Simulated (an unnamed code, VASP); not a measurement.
## Pt in VASP and in the unnamed code

```
CELL_PARAMETERS angstrom
-1.57234 1.57234 1.58422
1.57234 -1.57234 1.58422
1.59610 1.59610 -1.58422
ATOMIC_POSITIONS crystal
Pt 0.00000 0.00000 0.00000
```

Change from the starting cell: strain +0.0150 x Voigt [0, 0, 0, 0, 0, 1], atoms carried along.

Alike in both runs: task single point; functional r2SCAN; k mesh 22 × 22 × 22; occupations gaussian, width 0.15 eV; no spin polarisation.

|  | VASP | unnamed code |
| --- | --- | --- |
| version | VASP 6.6.1 | unnamed code |
| potentials or method | VASP PAW PBE potentials, release 64 (Pt) | scalar-relativistic, plane waves, PAW |
| plane-wave cutoff (eV) | 520 | 500 |
| valence electrons in the cell | 10 | 18 |

The unnamed code gave:

```
gap on the k mesh at the Fermi level (eV)                     : none
pressure (GPa)                                                : -6.4
traceless stress, the component that is largest in VASP (GPa) : -2.12
```

Q: Estimate VASP's values.

A: gap on the k mesh at the Fermi level (eV): none; pressure (GPa): -5.9; traceless stress, the component that is largest in VASP (GPa): -2.14.

VASP's potentials were made for PBE, not for r2SCAN. A gap of «none» marks a metal or a gap that the smearing closes. VASP's potentials hold 10 valence electrons a cell and the unnamed code's 18, so a difference there can come from the potentials and not from the codes.

Spin-orbit coupling is off throughout.

Cost of the runs:

|  | VASP | unnamed code |
| --- | --- | --- |
| wall time | not given | 30 s |
| run on | 1 core | 1 thread |
| processor | virtual AMD Turin | Arm Neoverse V2 |
| launch command | `mpirun -np 1 vasp_std > vasp.out` | `dft run input.yaml --threads 1 --pin off --max-ram 2560MiB --backend cpu --events-out ev --progress --plain --runs-dir out` |

Each time is that of a single run on a shared host, so it is rough. A run may also have computed things that aren't shown. The unnamed code was a development build.
